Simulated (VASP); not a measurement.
# SrCl (Pm-3m) in VASP: notebook

Runs on SrCl. Level: PBE. Tasks: single point.

All numbers are computed with VASP 6.6.1; they aren't measurements. Logs are shortened: lines on timing, memory, paths and dates and some standing lists are left out, and cuts for length are marked.

## (1) The cell of the first run

Symmetry: Pm-3m, No. 221, cubic system. Conventional cell: a = 3.968 Å, b = 3.968 Å, c = 3.968 Å, α = 90.00°, β = 90.00°, γ = 90.00°. Within 4.5 Å of Sr (site symmetry m-3m) lie 8 Cl at 3.44 Å and 6 Sr at 3.97 Å. Cl (site symmetry m-3m) has 8 Sr at 3.44 Å and 6 Cl at 3.97 Å within 4.5 Å.

The cell was generated, and may not be a known phase.

## (2) Single point, PBE

INCAR

```
SYSTEM = SrCl
PREC     = Accurate       ! precision mode
ENCUT    = 520            ! plane-wave cutoff, eV
EDIFF    = 1E-6           ! SCF threshold, eV
ISMEAR   = 0              ! smearing method
SIGMA    = 0.1            ! smearing width, eV
LREAL    = .False.        ! projectors in reciprocal space
LASPH    = .True.         ! aspherical terms in the spheres
NELM     = 60             ! most SCF steps
ALGO     = Normal         ! electronic algorithm
ISIF     = 2              ! what is computed and relaxed
LWAVE    = .False.        ! write WAVECAR
LCHARG   = .False.        ! write CHGCAR
GGA      = PE             ! functional
NBANDS   = 16             ! bands
```

KPOINTS

```
Automatic mesh
0
Gamma
  4 4 4
  0 0 0
```

POSCAR

```
SrCl
1.0
    3.9681283000      0.0000000000      0.0000000000
    0.0000000000      3.9681283000      0.0000000000
    0.0000000000      0.0000000000      3.9681283000
Sr Cl
1 1
Direct
    0.0000000000      0.0000000000      0.0000000000
    0.5000000000      0.5000000000      0.5000000000
```

Potentials or basis: VASP PAW PBE potentials, release 64 (Sr_sv, Cl).

Run with:

```console
$ cat potpaw_PBE.64/Sr_sv/POTCAR potpaw_PBE.64/Cl/POTCAR > POTCAR
$ mpirun -np 1 vasp_std > vasp.out
```

OUTCAR:

```text
SYSTEM = SrCl
   PREC = Accurate
   ENCUT = 520
   EDIFF = 1E-6
   ISMEAR = 0
   LREAL = .False.
   LASPH = .True.
   NELM = 60
   ISIF = 2
   GGA = PE

 ion  position               nearest neighbor table
   1  0.000  0.000  0.000-   2 3.44   2 3.44   2 3.44   2 3.44   2 3.44   2 3.44   2 3.44   2 3.44

   2  0.500  0.500  0.500-   1 3.44   1 3.44   1 3.44   1 3.44   1 3.44   1 3.44   1 3.44   1 3.44

  LATTYP: Found a simple cubic cell.
 ALAT       =     3.9681283000

  Lattice vectors:

 A1 = (   3.9681283000,   0.0000000000,   0.0000000000)
 A2 = (   0.0000000000,   3.9681283000,   0.0000000000)
 A3 = (   0.0000000000,   0.0000000000,   3.9681283000)

Analysis of symmetry for initial positions (statically):
=====================================================================
 Subroutine PRICEL returns:
 Original cell was already a primitive cell.

 Routine SETGRP: Setting up the symmetry group for a
 simple cubic supercell.

 Subroutine GETGRP returns: Found 48 space group operations
 (whereof 48 operations were pure point group operations)
 out of a pool of 48 trial point group operations.

The static configuration has the point symmetry O_h .

Analysis of symmetry for dynamics (positions and initial velocities):
=====================================================================
 Subroutine PRICEL returns:
 Original cell was already a primitive cell.

 Routine SETGRP: Setting up the symmetry group for a
 simple cubic supercell.

 Subroutine GETGRP returns: Found 48 space group operations
 (whereof 48 operations were pure point group operations)
 out of a pool of 48 trial point group operations.

The dynamic configuration has the point symmetry O_h .

 Subroutine INISYM returns: Found 48 space group operations
 (whereof 48 operations are pure point group operations),
 and found     1 'primitive' translations

----------------------------------------------------------------------------------------

                                     Primitive cell

  volume of cell :      62.4823

  direct lattice vectors                    reciprocal lattice vectors
     3.968128300  0.000000000  0.000000000     0.252007981  0.000000000  0.000000000
     0.000000000  3.968128300  0.000000000     0.000000000  0.252007981  0.000000000
     0.000000000  0.000000000  3.968128300     0.000000000  0.000000000  0.252007981

  length of vectors
     3.968128300  3.968128300  3.968128300     0.252007981  0.252007981  0.252007981

[... 64 lines left out ...]
   NELM   =     60;   NELMIN=  2; NELMDL= -5     # of ELM steps
   EDIFF  = 0.1E-05   stopping-criterion for ELM
   LREAL  =      F    real-space projection
   EDIFFG = 0.1E-04   stopping-criterion for IOM
   NSW    =      0    number of steps for IOM
   IBRION =     -1    ionic relax: 0-MD 1-quasi-New 2-CG
   NFREE  =      0    steps in history (QN), initial steepest desc. (CG)
   ISIF   =      2    stress and relaxation
   ISYM   =      2    0-nonsym 1-usesym 2-fastsym
   POTIM  = 0.5000    time-step for ionic-motion
   TEBEG  =    0.0;   TEEND  =   0.0 temperature during run
   PSTRESS=    0.0 pullay stress
   NELECT =      17.0000    total number of electrons
   NUPDOWN=      -1.0000    fix difference up-down
   EMIN   =  10.00;   EMAX   =-10.00  energy-range for DOS
   EFERMI =   0.00;   METHOD = LEGACY
   ISMEAR =     0;   SIGMA  =   0.10  broadening in eV -4-tet -1-fermi 0-gaus
   EFERMI_NEDOS =   21; number of points for ismear=-14 and -15
   IALGO  =     38    algorithm
   IMIX   =      4    mixing-type and parameters
     AMIX     =   0.40;   BMIX     =  1.00
     AMIX_MAG =   1.60;   BMIX_MAG =  1.00
  volume/ion in A,a.u.               =      31.24       210.83
  Fermi-wavevector in a.u.,A,eV,Ry     =   1.060813  2.004646 15.310961  1.125324
  Thomas-Fermi vector in A             =   2.196207
   LORBIT       =      0    0 simple, 1 ext, 2 COOP (PROOUT), +10 PAW based schemes
   GGA     = PE    functional components
   LHFCALC =     F    Hartree Fock is set to
   AEXX    =    0.0000 exact exchange contribution
   IVDW    =     0    specifies the selected vdW correction
   LEPSILON=     F    determine dielectric tensor
   LRPA    =     F    only Hartree local field effects (RPA)
 non-spin polarized calculation
 Gauss-broadening in eV      SIGMA  =   0.10
  energy-cutoff  :      520.00
  volume of cell :       62.48
 maximum number of plane-waves:      1743
 NGX is ok and might be reduce to    30

 number of electron      16.9999996 magnetization

 Free energy of the ion-electron system (eV)
  ---------------------------------------------------
  ext. energy  EPLUGINS =         0.00000000
  ---------------------------------------------------
  free energy    TOTEN  =        -6.03545143 eV

  energy without entropy =       -6.01818463  energy(sigma->0) =       -6.02681803

 E-fermi :   4.6071     XC(G=0):  -8.5256

 val. band max:        4.5431462395   @ k =   0.2500   0.0000   0.0000
 cond. band min:       4.6361514423   @ k =   0.5000   0.2500   0.0000
 fundamental gap:      0.0930052028
 Fermi energy:         4.6070873651

 k-point     1 :       0.0000    0.0000    0.0000
  band No.  band energies     occupation
      1     -32.8584      2.00000
      2     -14.7632      2.00000
      3     -14.7632      2.00000
      4     -14.7632      2.00000
      5     -13.0251      2.00000
      6      -0.8127      2.00000
[... 167 lines left out ...]
      3     -14.9253      2.00000
      4     -14.9253      2.00000
      5     -12.6982      2.00000
      6      -1.9018      2.00000
[... 8 lines left out ...]
     15       9.6575      0.00000
     16       9.6575      0.00000

------------------------ aborting loop because EDIFF is reached ----------------------------------------

  FORCE on cell =-STRESS in cart. coord.  units (eV):
  Direction    XX          YY          ZZ          XY          YZ          ZX
  --------------------------------------------------------------------------------------
  -------------------------------------------------------------------------------------
  Total       -0.1511839     -0.1511839     -0.1511839     -0.0000000      0.0000000     -0.0000000
  in kB       -3.8766718     -3.8766718     -3.8766718     -0.0000000      0.0000000     -0.0000000
  external PRESSURE =      -3.8766718 kB  Pullay stress =       0.0000000 kB

 VOLUME and BASIS-vectors are now :
 -----------------------------------------------------------------------------
  energy-cutoff  :      520.00
  volume of cell :       62.48
      direct lattice vectors                 reciprocal lattice vectors
     3.968128300  0.000000000  0.000000000     0.252007981  0.000000000  0.000000000
     0.000000000  3.968128300  0.000000000     0.000000000  0.252007981  0.000000000
     0.000000000  0.000000000  3.968128300     0.000000000  0.000000000  0.252007981

 POSITION                                       TOTAL-FORCE (eV/Angst)
 -----------------------------------------------------------------------------------
      0.00000      0.00000      0.00000         0.000000      0.000000      0.000000
      1.98406      1.98406      1.98406         0.000000      0.000000      0.000000
 -----------------------------------------------------------------------------------
    total drift:                                0.000000      0.000000     -0.000000

  FREE ENERGIE OF THE ION-ELECTRON SYSTEM (eV)
  ---------------------------------------------------
  free  energy   TOTEN  =        -6.0354514281 eV

  energy  without entropy=       -6.0181846333  energy(sigma->0) =       -6.02681803
```

stdout:

```text
POSCAR found type information on POSCAR SrCl
 POSCAR found :  2 types and       2 ions
 scaLAPACK will be used
 LDA part: xc-table for (Slater+PW92), standard interpolation
 POSCAR, INCAR and KPOINTS ok, starting setup
 FFT: planning ... GRIDC
 FFT: planning ... GRID_SOFT
 FFT: planning ... GRID
 WAVECAR not read
 entering main loop
```

Run time: 4.4 s. Hardware: 1 thread of Intel Xeon 6975P-C (Granite Rapids), shared host; peak memory 0.16 GiB.

What came out:

```
Free energy            : -6.0355 eV
Pressure               : -0.4 GPa
Band gap on the k mesh : zero (an odd number of electrons rules out a gap without spin polarisation)
```

Caveat: the k points lie up to 0.40 Å⁻¹ apart, too coarse for converged energies and pressures of a metal; an odd number of electrons without spin polarisation forces a metal; a magnetic or distorted state may lie lower.

## (3) Single point, PBE

This run uses another cell than the first one, of 29.28 Å³/atom.

INCAR

```
SYSTEM = SrCl
PREC = Accurate
ENCUT = 520
EDIFF = 1E-6
ISMEAR = 0
SIGMA = 0.1
LREAL = .False.
LASPH = .True.
NELM = 80
ALGO = Normal
ISIF = 2
LWAVE = .False.
LCHARG = .True.
GGA = PE
LELF = .True.
LVHAR = .True.
NBANDS = 16
```

KPOINTS

```
Automatic mesh
0
Gamma
  14 14 14
  0 0 0
```

POSCAR

```
SrCl
1.0
    3.8832858523      0.0000000000      0.0000000000
    0.0000000000      3.8832858523      0.0000000000
    0.0000000000      0.0000000000      3.8832858523
Sr Cl
1 1
Direct
    0.0000000000      0.0000000000      0.0000000000
    0.5000000000      0.5000000000      0.5000000000
```

Potentials or basis: VASP PAW PBE potentials, release 64 (Sr_sv, Cl).

Run with:

```console
$ cat potpaw_PBE.64/Sr_sv/POTCAR potpaw_PBE.64/Cl/POTCAR > POTCAR
$ mpirun -np 1 vasp_std > vasp.out
```

OUTCAR:

```text
SYSTEM = SrCl
   PREC = Accurate
   ENCUT = 520
   EDIFF = 1E-6
   ISMEAR = 0
   LREAL = .False.
   LASPH = .True.
   NELM = 80
   ISIF = 2
   GGA = PE

 ion  position               nearest neighbor table
   1  0.000  0.000  0.000-   2 3.36   2 3.36   2 3.36   2 3.36   2 3.36   2 3.36   2 3.36   2 3.36

   2  0.500  0.500  0.500-   1 3.36   1 3.36   1 3.36   1 3.36   1 3.36   1 3.36   1 3.36   1 3.36

  LATTYP: Found a simple cubic cell.
 ALAT       =     3.8832858523

  Lattice vectors:

 A1 = (   3.8832858523,   0.0000000000,   0.0000000000)
[... 644 lines left out ...]

  FORCE on cell =-STRESS in cart. coord.  units (eV):
  Direction    XX          YY          ZZ          XY          YZ          ZX
  --------------------------------------------------------------------------------------
  -------------------------------------------------------------------------------------
  Total        0.0028332      0.0028332      0.0028332     -0.0000000     -0.0000000      0.0000000
  in kB        0.0775149      0.0775149      0.0775149     -0.0000000     -0.0000000      0.0000000
  external PRESSURE =       0.0775149 kB  Pullay stress =       0.0000000 kB

 VOLUME and BASIS-vectors are now :
 -----------------------------------------------------------------------------
  energy-cutoff  :      520.00
  volume of cell :       58.56
      direct lattice vectors                 reciprocal lattice vectors
     3.883285852  0.000000000  0.000000000     0.257513878  0.000000000  0.000000000
     0.000000000  3.883285852  0.000000000     0.000000000  0.257513878  0.000000000
     0.000000000  0.000000000  3.883285852     0.000000000  0.000000000  0.257513878

 POSITION                                       TOTAL-FORCE (eV/Angst)
 -----------------------------------------------------------------------------------
      0.00000      0.00000      0.00000         0.000000      0.000000      0.000000
      1.94164      1.94164      1.94164         0.000000      0.000000      0.000000
 -----------------------------------------------------------------------------------
    total drift:                                0.000000      0.000000     -0.000000

  FREE ENERGIE OF THE ION-ELECTRON SYSTEM (eV)
  ---------------------------------------------------
  free  energy   TOTEN  =        -6.0197800443 eV

  energy  without entropy=       -6.0098247312  energy(sigma->0) =       -6.01480239
```

Wall time 33 s (1 thread of Intel Xeon 6975P-C (Granite Rapids), shared host); peak memory 0.24 GiB.

What came out:

| Item | Value |
| --- | --- |
| Free energy | -6.0198 eV |
| Pressure | 0.0 GPa |
| Band gap on the k mesh | zero (an odd number of electrons rules out a gap without spin polarisation) |

Caveat: an odd number of electrons without spin polarisation forces a metal; a magnetic or distorted state may lie lower.

The gap in the log of VASP goes by the Fermi energy; the results here count the filled bands.